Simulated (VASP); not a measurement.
# CoSi2 (I4/mmm) in VASP: a series of runs, part 2 of 2

VASP 6.6.1. The steps go on from the part before.

## 3. Single point, PBEsol (biaxial strain in the a-b plane: -4.5 %, then relaxed in part)

Input file INCAR:

```
SYSTEM = CoSi2
  PREC = Accurate
  ENCUT = 520
  EDIFF = 1E-6
  ISMEAR = 0
  SIGMA = 0.1
  LREAL = .False.
  LASPH = .True.
  NELM = 60
  ALGO = Normal
  ISIF = 2
  LWAVE = .False.
  LCHARG = .True.
  GGA = PS
  LELF = .True.
  LVHAR = .True.
  NBANDS = 26
```

Input file KPOINTS:

```
Automatic mesh
0
Gamma
  10 10 8
  0 0 0
```

Input file POSCAR:

```
CoSi2
1.0
    2.5367225329      2.5367225329      0.0000000000
   -2.5367225329      2.5367225329      0.0000000000
    0.0000000000      0.0000000000      5.6444817685
Co Si
2 4
Direct
    0.0000000000      0.0000000000      0.0000000000
    0.5000000000      0.5000000000      0.5000000000
    0.0000000000      0.5000000000      0.7500000000
    0.5000000000      0.0000000000      0.7500000000
    0.5000000000      0.0000000000      0.2500000000
    0.0000000000      0.5000000000      0.2500000000
```

Potentials or basis: VASP PAW PBE potentials, release 64 (Co, Si).

Run with:

```
cat potpaw_PBE.64/Co/POTCAR potpaw_PBE.64/Si/POTCAR > POTCAR
mpirun -np 1 vasp_std > vasp.out
```

OUTCAR:

```text
SYSTEM = CoSi2
   PREC = Accurate
   ENCUT = 520
   EDIFF = 1E-6
   ISMEAR = 0
   LREAL = .False.
   LASPH = .True.
   NELM = 60
   ISIF = 2
   GGA = PS

 ion  position               nearest neighbor table
   1  0.000  0.000  0.000-   3 2.28   4 2.28   5 2.28   6 2.28   3 2.28   6 2.28   4 2.28   5 2.28

   2  0.500  0.500  0.500-   3 2.28   4 2.28   5 2.28   6 2.28   4 2.28   5 2.28   3 2.28   6 2.28

   3  0.000  0.500  0.750-   1 2.28   2 2.28   1 2.28   2 2.28   4 2.54   4 2.54   4 2.54   4 2.54
                             6 2.82   6 2.82
   4  0.500  0.000  0.750-   1 2.28   2 2.28   2 2.28   1 2.28   3 2.54   3 2.54   3 2.54   3 2.54
                             5 2.82   5 2.82
   5  0.500  0.000  0.250-   1 2.28   2 2.28   2 2.28   1 2.28   6 2.54   6 2.54   6 2.54   6 2.54
                             4 2.82   4 2.82
   6  0.000  0.500  0.250-   1 2.28   2 2.28   1 2.28   2 2.28   5 2.54   5 2.54   5 2.54   5 2.54
                             3 2.82   3 2.82

  LATTYP: Found a simple tetragonal cell.
 ALAT       =     3.5874674100
 C/A-ratio  =     1.5733890022

  Lattice vectors:

 A1 = (   2.5367225329,   2.5367225329,   0.0000000000)
 A2 = (  -2.5367225329,   2.5367225329,   0.0000000000)
 A3 = (   0.0000000000,   0.0000000000,   5.6444817685)

Analysis of symmetry for initial positions (statically):
=====================================================================
 Subroutine PRICEL returns following result:

  LATTYP: Found a body centered tetragonal cell.
 ALAT       =     3.5874674100
 C/A-ratio  =     1.5733890022

  Lattice vectors:

 A1 = (   2.5367225329,   0.0000000000,  -2.8222408843)
 A2 = (  -2.5367225329,   0.0000000000,  -2.8222408843)
 A3 = (   0.0000000000,   2.5367225329,   2.8222408843)

   2 primitive cells build up your supercell.

 Routine SETGRP: Setting up the symmetry group for a
 simple tetragonal supercell.

 Subroutine GETGRP returns: Found 16 space group operations
[... 150 lines left out ...]
     AMIX_MAG =   1.60;   BMIX_MAG =  1.00
  volume/ion in A,a.u.               =      12.11        81.70
  Fermi-wavevector in a.u.,A,eV,Ry     =   1.271065  2.401965 21.981662  1.615607
  Thomas-Fermi vector in A             =   2.404018
   LORBIT       =      0    0 simple, 1 ext, 2 COOP (PROOUT), +10 PAW based schemes
   GGA     = PS    functional components
   LHFCALC =     F    Hartree Fock is set to
   AEXX    =    0.0000 exact exchange contribution
   IVDW    =     0    specifies the selected vdW correction
   LEPSILON=     F    determine dielectric tensor
   LRPA    =     F    only Hartree local field effects (RPA)
 non-spin polarized calculation
 Gauss-broadening in eV      SIGMA  =   0.10
  energy-cutoff  :      520.00
  volume of cell :       72.64
 maximum number of plane-waves:      1977
 NGX is ok and might be reduce to    28
   NGX = 13   NGY = 13   NGZ = 21

 number of electron      34.0000008 magnetization

 Free energy of the ion-electron system (eV)
  ---------------------------------------------------
  ext. energy  EPLUGINS =         0.00000000
  ---------------------------------------------------
  free energy    TOTEN  =       -41.74451477 eV

  energy without entropy =      -41.73418515  energy(sigma->0) =      -41.73934996

 E-fermi :  10.7666     XC(G=0): -12.1156

 val. band max:       10.7628571885   @ k =   0.3000   0.1000   0.1250
 cond. band min:      10.7731316609   @ k =   0.2000   0.1000   0.3750
 fundamental gap:      0.0102744724
 Fermi energy:        10.7665828258

 k-point     1 :       0.0000    0.0000    0.0000
  band No.  band energies     occupation
      1      -2.8469      2.00000
      2       0.4532      2.00000
      3       3.1721      2.00000
      4       5.0455      2.00000
      5       6.3101      2.00000
      6       6.3101      2.00000
[... 685 lines left out ...]
     25      16.4880      0.00000
     26      17.0401      0.00000

 [... further k-points ...]

------------------------ aborting loop because EDIFF is reached ----------------------------------------

  FORCE on cell =-STRESS in cart. coord.  units (eV):
  Direction    XX          YY          ZZ          XY          YZ          ZX
  --------------------------------------------------------------------------------------
  -------------------------------------------------------------------------------------
  Total        4.9819203      4.9819203      0.0685073      0.0000000      0.0000000     -0.0000000
  in kB      109.8771430    109.8771430      1.5109412      0.0000000      0.0000000     -0.0000000
  external PRESSURE =      73.7550757 kB  Pullay stress =       0.0000000 kB

 VOLUME and BASIS-vectors are now :
 -----------------------------------------------------------------------------
  energy-cutoff  :      520.00
  volume of cell :       72.64
      direct lattice vectors                 reciprocal lattice vectors
     2.536722533  2.536722533  0.000000000     0.197104726  0.197104726  0.000000000
    -2.536722533  2.536722533  0.000000000    -0.197104726  0.197104726  0.000000000
     0.000000000  0.000000000  5.644481769     0.000000000  0.000000000  0.177164183

 POSITION                                       TOTAL-FORCE (eV/Angst)
 -----------------------------------------------------------------------------------
      0.00000      0.00000      0.00000        -0.000000      0.000000      0.000000
      0.00000      2.53672      2.82224        -0.000000      0.000000     -0.000000
     -1.26836      1.26836      4.23336         0.000000     -0.000000      0.000000
      1.26836      1.26836      4.23336         0.000000     -0.000000      0.000000
      1.26836      1.26836      1.41112         0.000000     -0.000000      0.000000
     -1.26836      1.26836      1.41112         0.000000     -0.000000      0.000000
 -----------------------------------------------------------------------------------
    total drift:                               -0.000000      0.000000      0.000000

  FREE ENERGIE OF THE ION-ELECTRON SYSTEM (eV)
  ---------------------------------------------------
  free  energy   TOTEN  =       -41.7445147712 eV

  energy  without entropy=      -41.7341851528  energy(sigma->0) =      -41.73934996
```

OSZICAR:

```text
N       E                     dE             d eps       ncg     rms          rms(c)
DAV:   1     0.192201637547E+03    0.19220E+03   -0.14125E+04  5460   0.133E+03
DAV:   2    -0.303142962103E+02   -0.22252E+03   -0.20817E+03  5494   0.292E+02
DAV:   3    -0.446313845540E+02   -0.14317E+02   -0.13706E+02  6764   0.860E+01
DAV:   4    -0.450889246543E+02   -0.45754E+00   -0.45435E+00  6728   0.146E+01
DAV:   5    -0.451057906193E+02   -0.16866E-01   -0.16853E-01  7520   0.282E+00    0.226E+01
DAV:   6    -0.520897268902E+02   -0.69839E+01   -0.61014E+01  6734   0.133E+02    0.250E+01
DAV:   7    -0.416989303915E+02    0.10391E+02   -0.29513E+01  6600   0.110E+02    0.632E+00
DAV:   8    -0.418855103093E+02   -0.18658E+00   -0.35320E+00  6078   0.938E+00    0.360E+00
DAV:   9    -0.417481967102E+02    0.13731E+00   -0.30747E-01  7026   0.905E+00    0.926E-01
DAV:  10    -0.417450310082E+02    0.31657E-02   -0.28334E-02  6822   0.125E+00    0.414E-01
DAV:  11    -0.417445875752E+02    0.44343E-03   -0.34066E-03  7346   0.875E-01    0.135E-01
DAV:  12    -0.417445526451E+02    0.34930E-04   -0.59388E-04  7886   0.394E-01    0.646E-02
DAV:  13    -0.417445156639E+02    0.36981E-04   -0.11079E-04  7548   0.167E-01    0.237E-02
DAV:  14    -0.417445148175E+02    0.84637E-06   -0.14558E-05  8212   0.315E-02    0.767E-03
DAV:  15    -0.417445147712E+02    0.46356E-07   -0.45897E-07  3174   0.554E-03
   1 F= -.41744515E+02 E0= -.41739350E+02  d E =-.103296E-01
```

Run time: 2.9 min. Hardware: 1 thread of Intel Xeon Platinum 8488C (Sapphire Rapids), shared host; peak memory 0.28 GiB.

Results:

| Item | Value |
| --- | --- |
| Free energy | -41.7445 eV |
| Pressure | 7.4 GPa |
| Band gap on the k mesh | zero (bands 17 and 18 overlap by 3.73 eV) |

Caveat: the cell differs from its parent crystal (biaxial strain in the a-b plane: -4.5 %, then relaxed in part); the cell stands under pressure; the PAW data sets were made with another functional, which shifts forces and pressure a little; the run has no spin polarisation.

## 4. Single point, PBEsol (biaxial strain in the a-b plane: -3.0 %, then relaxed in part)

Input file INCAR:

```
  PREC = Accurate
  ENCUT = 520
  EDIFF = 1E-6
  ISMEAR = 0
  SIGMA = 0.1
  LREAL = F
  LASPH = T
  NELM = 100
  ALGO = Normal
  ISIF = 2
  LWAVE = F
  LCHARG = F
  GGA = PS
  NBANDS = 26
```

Input file KPOINTS:

```
Automatic mesh
0
Gamma
  10 10 8
```

Changes to POSCAR since step 3:

```diff
@@ -2,5 +2,5 @@
 1.0
-    2.5367225329      2.5367225329      0.0000000000
-   -2.5367225329      2.5367225329      0.0000000000
-    0.0000000000      0.0000000000      5.6444817685
+    2.5765663423      2.5765663423      0.0000000000
+   -2.5765663423      2.5765663423      0.0000000000
+    0.0000000000      0.0000000000      5.5232261217
 Co Si
```

Run with:

```
cat potpaw_PBE.64/Co/POTCAR potpaw_PBE.64/Si/POTCAR > POTCAR
mpirun -np 1 vasp_std > vasp.out
```

Wall time 3 min (1 thread of Intel Xeon Platinum 8488C (Sapphire Rapids), shared host); peak memory 0.29 GiB.

The run converged. Its results:

| Item | Value |
| --- | --- |
| Free energy | -41.8726 eV |
| Pressure | 4.9 GPa |
| Band gap on the k mesh | zero (bands 17 and 18 overlap by 3.54 eV) |

Stress tensor (GPa, compression positive):
```
7.31 0.00 0.00
0.00 7.31 0.00
0.00 0.00 0.14
```

Levels at points of the mesh, in eV from the Fermi level:
| k point | band 15 | band 16 | band 17 | band 18 | band 19 | band 20 |
| --- | --- | --- | --- | --- | --- | --- |
| (0.00, 0.00, 0.00) | -1.37 | 1.30 | 2.14 | 2.87 | 3.11 | 3.30 |
| (0.50, 0.00, 0.00) | -1.39 | -1.39 | 0.52 | 0.52 | 3.03 | 3.03 |
| (0.50, 0.50, 0.00) | -1.86 | -1.86 | -1.40 | -1.40 | 1.60 | 1.60 |
| (0.00, 0.00, 0.50) | -0.28 | -0.28 | -0.28 | -0.28 | 1.93 | 1.93 |
| (0.50, 0.00, 0.50) | -0.80 | -0.80 | -0.22 | -0.22 | 2.92 | 2.92 |
| (0.50, 0.50, 0.50) | -1.42 | -1.42 | -0.87 | -0.87 | 3.54 | 3.54 |

Caveat: the cell differs from its parent crystal (biaxial strain in the a-b plane: -3.0 %, then relaxed in part); the cell stands under pressure; the PAW data sets were made with another functional, which shifts forces and pressure a little; the run has no spin polarisation. Spin polarisation is off, so any magnetic state and its effect on volume and gap are missing.

## 5. Overview

```csv
cell,gap on the mesh (eV),pressure (GPa)
"a = 3.587, b = 3.587, c = 5.456 Å, 6 atoms",none,15.3
"a = 3.587, b = 3.587, c = 5.644 Å, 6 atoms",none,7.4
"a = 3.644, b = 3.644, c = 5.523 Å, 6 atoms",none,4.9
```

Alike in all rows: task single point; level PBEsol; potentials or basis VASP PAW PBE potentials, release 64 (Co, Si); no spin polarisation; k mesh 10 × 10 × 8; cutoff (eV) 520; smearing gaussian 0.1 eV.

Caveats: the cell stands under pressure; the PAW data sets were made with another functional, which shifts forces and pressure a little; the run has no spin polarisation.

Absolute energies hang on the potentials; compare differences alone.
